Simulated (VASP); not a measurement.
# Fe (Im-3m) in VASP: further runs

The runs below take Fe through single point, with PBE.

All numbers are computed with VASP 6.6.1; they aren't measurements. Logs are shortened: lines on timing, memory, paths and dates and some standing lists are left out, and cuts for length are marked.

## Step 1: The cell of the first run

The structure is cubic, space group Im-3m (No. 229). Conventional cell: a = 2.739 Å, b = 2.739 Å, c = 2.739 Å, α = 90.00°, β = 90.00°, γ = 90.00°. Within 3.1 Å of Fe (site symmetry m-3m) lie 14 Fe at 2.37 to 2.74 Å.

## Step 2: Single point, PBE (volume scaled by 0.980)

Input file INCAR:

```
SYSTEM = Fe
PREC = Accurate
ENCUT = 520
EDIFF = 1E-6
ISMEAR = 0
SIGMA = 0.05
LREAL = .FALSE.
LASPH = .TRUE.
NELM = 60
ALGO = Normal
ISIF = 2
LWAVE = .FALSE.
LCHARG = .TRUE.
GGA = PE
LELF = .TRUE.
LVHAR = .TRUE.
NBANDS = 10
```

Input file KPOINTS:

```
regular mesh
0
G
  22 22 22
  0 0 0
```

Input file POSCAR:

```
Fe
1.0
   -1.3697016121      1.3697016121      1.3697016121
    1.3697016121     -1.3697016121      1.3697016121
    1.3697016121      1.3697016121     -1.3697016121
Fe
1
Direct
    0.0000000000      0.0000000000      0.0000000000
```

Potentials or basis: VASP PAW PBE potentials, release 64 (Fe).

On the command line:

```
cat potpaw_PBE.64/Fe/POTCAR > POTCAR
mpirun -np 1 vasp_std > vasp.out
```

OUTCAR:

```text
SYSTEM = Fe
   PREC = Accurate
   ENCUT = 520
   EDIFF = 1E-6
   ISMEAR = 0
   LREAL = .FALSE.
   LASPH = .TRUE.
   NELM = 60
   ISIF = 2
   GGA = PE

 ion  position               nearest neighbor table
   1  0.000  0.000  0.000-

  LATTYP: Found a body centered cubic cell.
 ALAT       =     2.7394032242

  Lattice vectors:

 A1 = (  -1.3697016121,   1.3697016121,   1.3697016121)
 A2 = (   1.3697016121,  -1.3697016121,   1.3697016121)
 A3 = (   1.3697016121,   1.3697016121,  -1.3697016121)

Analysis of symmetry for initial positions (statically):
=====================================================================
 Subroutine PRICEL returns:
 Original cell was already a primitive cell.

 Routine SETGRP: Setting up the symmetry group for a
 body centered cubic supercell.

 Subroutine GETGRP returns: Found 48 space group operations
 (whereof 48 operations were pure point group operations)
 out of a pool of 48 trial point group operations.

The static configuration has the point symmetry O_h .

Analysis of symmetry for dynamics (positions and initial velocities):
=====================================================================
 Subroutine PRICEL returns:
 Original cell was already a primitive cell.

 Routine SETGRP: Setting up the symmetry group for a
 body centered cubic supercell.

 Subroutine GETGRP returns: Found 48 space group operations
 (whereof 48 operations were pure point group operations)
 out of a pool of 48 trial point group operations.

The dynamic configuration has the point symmetry O_h .

 Subroutine INISYM returns: Found 48 space group operations
 (whereof 48 operations are pure point group operations),
 and found     1 'primitive' translations

----------------------------------------------------------------------------------------

                                     Primitive cell

  volume of cell :      10.2787

  direct lattice vectors                    reciprocal lattice vectors
    -1.369701612  1.369701612  1.369701612     0.000000000  0.365043011  0.365043011
     1.369701612 -1.369701612  1.369701612     0.365043011  0.000000000  0.365043011
     1.369701612  1.369701612 -1.369701612     0.365043011  0.365043011  0.000000000

  length of vectors
     2.372392783  2.372392783  2.372392783     0.516248776  0.516248776  0.516248776

  position of ions in fractional coordinates (direct lattice)
     0.000000000  0.000000000  0.000000000

  ion indices of the primitive-cell ions
   primitive index   ion index
                 1           1

----------------------------------------------------------------------------------------

 KPOINTS: regular mesh

Automatic generation of k-mesh.
 Grid dimensions read from file:
 generate k-points for:   22   22   22

 Generating k-lattice:

  Cartesian coordinates                     Fractional coordinates (reciprocal lattice)
     0.000000000  0.016592864  0.016592864     0.045454545  0.000000000  0.000000000
     0.016592864  0.000000000  0.016592864     0.000000000  0.045454545  0.000000000
     0.016592864  0.016592864  0.000000000     0.000000000  0.000000000  0.045454545

  Length of vectors
     0.023465853  0.023465853  0.023465853

  Shift w.r.t. Gamma in fractional coordinates (k-lattice)
     0.000000000  0.000000000  0.000000000

 Subroutine IBZKPT returns following result:
 ===========================================

 Found    328 irreducible k-points:

 Following reciprocal coordinates:
            Coordinates               Weight
  0.000000  0.000000  0.000000      1.000000
  0.045455  0.000000  0.000000     12.000000
  0.090909  0.000000  0.000000     12.000000
  0.136364  0.000000  0.000000     12.000000
  0.181818  0.000000  0.000000     12.000000
  0.227273  0.000000  0.000000     12.000000
[... 16 lines left out ...]
  0.090909  0.090909  0.000000     24.000000
  0.136364  0.090909  0.000000     48.000000
 [... further k-points ...]
   k-points           NKPTS =    328   k-points in BZ     NKDIM =    328   number of bands    NBANDS=     10
   number of dos      NEDOS =    301   number of ions     NIONS =      1
   total plane-waves  NPLWV =   5832
   dimension x,y,z NGX =    18 NGY =   18 NGZ =   18
   dimension x,y,z NGXF=    36 NGYF=   36 NGZF=   36
   ions per type =               1
   NGX,Y,Z   is equivalent  to a cutoff of  12.61, 12.61, 12.61 a.u.
   NGXF,Y,Z  is equivalent  to a cutoff of  25.23, 25.23, 25.23 a.u.
 SYSTEM =  Fe
   PREC   = accura    normal or accurate (medium, high low for compatibility)
   ISTART =      0    job   : 0-new  1-cont  2-samecut
   ICHARG =      2    charge: 1-file 2-atom 10-const
   ISPIN  =      1    spin polarized calculation?
   LNONCOLLINEAR =      F non collinear calculations
   LSORBIT =      F    spin-orbit coupling
   LASPH  =      T    aspherical Exc in radial PAW
   ENCUT  =  520.0 eV  38.22 Ry    6.18 a.u.   4.41  4.41  4.41*2*pi/ulx,y,z
   NELM   =     60;   NELMIN=  2; NELMDL= -5     # of ELM steps
   EDIFF  = 0.1E-05   stopping-criterion for ELM
   LREAL  =      F    real-space projection
   EDIFFG = 0.1E-04   stopping-criterion for IOM
   NSW    =      0    number of steps for IOM
   IBRION =     -1    ionic relax: 0-MD 1-quasi-New 2-CG
   NFREE  =      0    steps in history (QN), initial steepest desc. (CG)
   ISIF   =      2    stress and relaxation
   ISYM   =      2    0-nonsym 1-usesym 2-fastsym
   POTIM  = 0.5000    time-step for ionic-motion
   TEBEG  =    0.0;   TEEND  =   0.0 temperature during run
   PSTRESS=    0.0 pullay stress
   NELECT =       8.0000    total number of electrons
   NUPDOWN=      -1.0000    fix difference up-down
   EMIN   =  10.00;   EMAX   =-10.00  energy-range for DOS
   EFERMI =   0.00;   METHOD = LEGACY
   ISMEAR =     0;   SIGMA  =   0.05  broadening in eV -4-tet -1-fermi 0-gaus
   EFERMI_NEDOS =   21; number of points for ismear=-14 and -15
   IALGO  =     38    algorithm
   IMIX   =      4    mixing-type and parameters
     AMIX     =   0.40;   BMIX     =  1.00
     AMIX_MAG =   1.60;   BMIX_MAG =  1.00
  volume/ion in A,a.u.               =      10.28        69.36
  Fermi-wavevector in a.u.,A,eV,Ry     =   1.505886  2.845713 30.853846  2.267694
  Thomas-Fermi vector in A             =   2.616676
   LORBIT       =      0    0 simple, 1 ext, 2 COOP (PROOUT), +10 PAW based schemes
   GGA     = PE    functional components
   LHFCALC =     F    Hartree Fock is set to
   AEXX    =    0.0000 exact exchange contribution
   IVDW    =     0    specifies the selected vdW correction
   LEPSILON=     F    determine dielectric tensor
   LRPA    =     F    only Hartree local field effects (RPA)
 non-spin polarized calculation
 Gauss-broadening in eV      SIGMA  =   0.05
  energy-cutoff  :      520.00
  volume of cell :       10.28
 maximum number of plane-waves:       285
 NGX is ok and might be reduce to    18
   NGX =  9   NGY =  9   NGZ =  9

 number of electron       7.9999991 magnetization

 Free energy of the ion-electron system (eV)
  ---------------------------------------------------
  ext. energy  EPLUGINS =         0.00000000
  ---------------------------------------------------
  free energy    TOTEN  =        -7.76354766 eV

  energy without entropy =       -7.75961426  energy(sigma->0) =       -7.76158096

 E-fermi :   6.9686     XC(G=0): -13.7368

 val. band max:        6.9661001694   @ k =   0.1818   0.0455   0.0455
 cond. band min:       6.9703027649   @ k =   0.3636   0.0909   0.0909
 fundamental gap:      0.0042025955
 Fermi energy:         6.9685595036

 k-point     1 :       0.0000    0.0000    0.0000
  band No.  band energies     occupation
      1      -2.0501      2.00000
      2       5.1184      2.00000
      3       5.1184      2.00000
      4       5.1184      2.00000
      5       6.9095      1.90542
      6       6.9095      1.90541
      7      32.8290      0.00000
      8      32.8290      0.00000
      9      32.8290      0.00000
     10      38.7581      0.00000

 k-point     2 :       0.0455    0.0000    0.0000
  band No.  band energies     occupation
      1      -1.9569      2.00000
      2       5.0888      2.00000
      3       5.1152      2.00000
      4       5.1733      2.00000
      5       6.8776      1.98991
      6       6.9118      1.89158
      7      32.3050      0.00000
      8      32.7284      0.00000
      9      32.8028      0.00000
     10      38.4462      0.00000

 k-point     3 :       0.0909    0.0000    0.0000
  band No.  band energies     occupation
      1      -1.6812      2.00000
      2       5.0032      2.00000
      3       5.1004      2.00000
      4       5.3355      2.00000
      5       6.7952      2.00000
      6       6.9192      1.83698
      7      30.9952      0.00000
      8      32.3706      0.00000
      9      32.7318      0.00000
     10      38.0055      0.00000

 k-point     4 :       0.1364    0.0000    0.0000
  band No.  band energies     occupation
      1      -1.2359      2.00000
      2       4.8701      2.00000
      3       5.0606      2.00000
      4       5.5971      2.00000
      5       6.6978      2.00000
      6       6.9330      1.68571
      7      29.2500      0.00000
      8      31.6909      0.00000
      9      32.6334      0.00000
     10      37.2309      0.00000
[... 222 lines left out ...]
 k-point    22 :       0.4545    0.0455   -0.0000
  band No.  band energies     occupation
      1       1.9805      2.00000
      2       3.7953      2.00000
      3       6.7338      2.00000
      4       6.8955      1.96124
      5       7.5111      0.00000
      6       8.6755      0.00000
      7      15.8564      0.00000
      8      25.8889      0.00000
      9      28.6206      0.00000
     10      32.5663      0.00000

 k-point    23 :       0.0909    0.0909    0.0000
  band No.  band energies     occupation
      1      -0.9754      2.00000
      2       4.8568      2.00000
      3       4.9370      2.00000
      4       5.7879      2.00000
      5       6.6223      2.00000
      6       6.9707      0.95218
      7      28.8783      0.00000
      8      30.1690      0.00000
      9      33.3104      0.00000
     10      35.4891      0.00000

 k-point    24 :       0.1364    0.0909    0.0000
  band No.  band energies     occupation
      1      -0.3970      2.00000
      2       4.7065      2.00000
      3       4.8317      2.00000
      4       6.1551      2.00000
      5       6.5461      2.00000
      6       7.0157      0.18266
      7      27.2276      0.00000
      8      28.9973      0.00000
      9      33.3404      0.00000
     10      34.0430      0.00000

 [... further k-points ...]
[... 5 lines left out ...]
  --------------------------------------------------------------------------------------
  -------------------------------------------------------------------------------------
  Total        0.2776360      0.2776360      0.2776360     -0.0000000      0.0000000      0.0000000
  in kB       43.2761400     43.2761400     43.2761400     -0.0000000      0.0000000      0.0000000
  external PRESSURE =      43.2761400 kB  Pullay stress =       0.0000000 kB

 VOLUME and BASIS-vectors are now :
 -----------------------------------------------------------------------------
  energy-cutoff  :      520.00
  volume of cell :       10.28
      direct lattice vectors                 reciprocal lattice vectors
    -1.369701612  1.369701612  1.369701612     0.000000000  0.365043011  0.365043011
     1.369701612 -1.369701612  1.369701612     0.365043011  0.000000000  0.365043011
     1.369701612  1.369701612 -1.369701612     0.365043011  0.365043011  0.000000000

 POSITION                                       TOTAL-FORCE (eV/Angst)
 -----------------------------------------------------------------------------------
      0.00000      0.00000      0.00000         0.000000     -0.000000      0.000000
 -----------------------------------------------------------------------------------
    total drift:                                0.000000     -0.000000      0.000000

  FREE ENERGIE OF THE ION-ELECTRON SYSTEM (eV)
  ---------------------------------------------------
  free  energy   TOTEN  =        -7.7635476569 eV

  energy  without entropy=       -7.7596142602  energy(sigma->0) =       -7.76158096
```

It took 22 s on 1 thread of AMD EPYC 7R13 (Zen 3), shared host; peak memory 0.12 GiB.

Results:

- Free energy: -7.7635 eV
- Pressure: 4.3 GPa
- Band gap on the k mesh: zero (band 4 reaches 8.03 eV, above the bottom of band 5 at 5.86 eV)

Caveat: the cell differs from its parent crystal (volume scaled by 0.980); the run has no spin polarisation. Spin polarisation is off, so any magnetic state and its effect on volume and gap are missing.

## Step 3: Single point, PBE

This run uses another cell than the first one, of 10.48 Å³/atom, 1.019 times its volume.

Input file INCAR:

```
PREC     = Accurate       # precision mode
ENCUT    = 520            # plane-wave cutoff, eV
EDIFF    = 1E-7           # SCF threshold, eV
ISMEAR   = 0              # smearing method
SIGMA    = 0.05           # smearing width, eV
LREAL    = F              # projectors in reciprocal space
LASPH    = T              # aspherical terms in the spheres
NELM     = 80             # most SCF steps
ALGO     = Normal         # electronic algorithm
ISIF     = 2              # what is computed and relaxed
LWAVE    = F              # write WAVECAR
LCHARG   = F              # write CHGCAR
GGA      = PE             # functional
NBANDS   = 10             # bands
```

Input file KPOINTS:

```
regular mesh
0
Gamma
  22 22 22
```

Input file POSCAR:

```
Fe
1.0
   -1.3785283526      1.3785283526      1.3785283526
    1.3785283526     -1.3785283526      1.3785283526
    1.3785283526      1.3785283526     -1.3785283526
Fe
1
Direct
    0.0000000000      0.0000000000      0.0000000000
```

Potentials or basis: VASP PAW PBE potentials, release 64 (Fe).

On the command line:

```
cat potpaw_PBE.64/Fe/POTCAR > POTCAR
mpirun -np 1 vasp_std > vasp.out
```

OUTCAR:

```text
PREC = Accurate
   ENCUT = 520
   EDIFF = 1E-7
   ISMEAR = 0
   LREAL = F
   LASPH = T
   NELM = 80
   ISIF = 2
   GGA = PE

 ion  position               nearest neighbor table
   1  0.000  0.000  0.000-

  LATTYP: Found a body centered cubic cell.
 ALAT       =     2.7570567052

  Lattice vectors:

 A1 = (  -1.3785283526,   1.3785283526,   1.3785283526)
 A2 = (   1.3785283526,  -1.3785283526,   1.3785283526)
 A3 = (   1.3785283526,   1.3785283526,  -1.3785283526)

Analysis of symmetry for initial positions (statically):
[... 481 lines left out ...]
      2       4.5496      2.00000
      3       4.6717      2.00000
      4       5.9574      2.00000
      5       6.3409      2.00000
      6       6.7956      0.18935
      7      26.7836      0.00000
      8      28.5371      0.00000
      9      32.8677      0.00000
     10      33.4403      0.00000

 [... further k-points ...]
[... 5 lines left out ...]
  --------------------------------------------------------------------------------------
  -------------------------------------------------------------------------------------
  Total       -0.0220744     -0.0220744     -0.0220744      0.0000000     -0.0000000     -0.0000000
  in kB       -3.3751408     -3.3751408     -3.3751408      0.0000000     -0.0000000     -0.0000000
  external PRESSURE =      -3.3751408 kB  Pullay stress =       0.0000000 kB

 VOLUME and BASIS-vectors are now :
 -----------------------------------------------------------------------------
  energy-cutoff  :      520.00
  volume of cell :       10.48
      direct lattice vectors                 reciprocal lattice vectors
    -1.378528353  1.378528353  1.378528353     0.000000000  0.362705634  0.362705634
     1.378528353 -1.378528353  1.378528353     0.362705634  0.000000000  0.362705634
     1.378528353  1.378528353 -1.378528353     0.362705634  0.362705634  0.000000000

 POSITION                                       TOTAL-FORCE (eV/Angst)
 -----------------------------------------------------------------------------------
      0.00000      0.00000      0.00000        -0.000000      0.000000     -0.000000
 -----------------------------------------------------------------------------------
    total drift:                                0.000000     -0.000000      0.000000

  FREE ENERGIE OF THE ION-ELECTRON SYSTEM (eV)
  ---------------------------------------------------
  free  energy   TOTEN  =        -7.7663838692 eV

  energy  without entropy=       -7.7623327980  energy(sigma->0) =       -7.76435833
```

OSZICAR:

```text
N       E                     dE             d eps       ncg     rms          rms(c)
DAV:   1     0.163741925024E+02    0.16374E+02   -0.43734E+03  7058   0.107E+03
DAV:   2    -0.872273415046E+01   -0.25097E+02   -0.23868E+02  6630   0.133E+02
DAV:   3    -0.922445416030E+01   -0.50172E+00   -0.49733E+00  7216   0.232E+01
DAV:   4    -0.922650285209E+01   -0.20487E-02   -0.20484E-02  7074   0.138E+00
DAV:   5    -0.922651706014E+01   -0.14208E-04   -0.14209E-04  7106   0.111E-01    0.119E+01
DAV:   6    -0.787438829565E+01    0.13521E+01   -0.11434E+01  7076   0.529E+01    0.198E+00
DAV:   7    -0.778454300200E+01    0.89845E-01   -0.59716E-01  7212   0.116E+01    0.939E-01
DAV:   8    -0.776959281371E+01    0.14950E-01   -0.13160E-02  9790   0.112E+00    0.331E-01
DAV:   9    -0.776638663649E+01    0.32062E-02   -0.18016E-03  7818   0.332E-01    0.602E-02
DAV:  10    -0.776638984952E+01   -0.32130E-05   -0.67383E-06  7306   0.322E-02    0.220E-02
DAV:  11    -0.776638377442E+01    0.60751E-05   -0.24702E-07  6864   0.613E-03    0.128E-03
DAV:  12    -0.776638386915E+01   -0.94728E-07   -0.12335E-09  3578   0.544E-04
   1 F= -.77663839E+01 E0= -.77643583E+01  d E =-.405107E-02
```

Run time: 23 s. Hardware: 1 thread of AMD EPYC 7R13 (Zen 3), shared host; peak memory 0.12 GiB.

Results:

- Free energy: -7.7664 eV
- Pressure: -0.3 GPa
- Band gap on the k mesh: zero (band 4 reaches 7.78 eV, above the bottom of band 5 at 5.67 eV)

Caveat: the run has no spin polarisation.
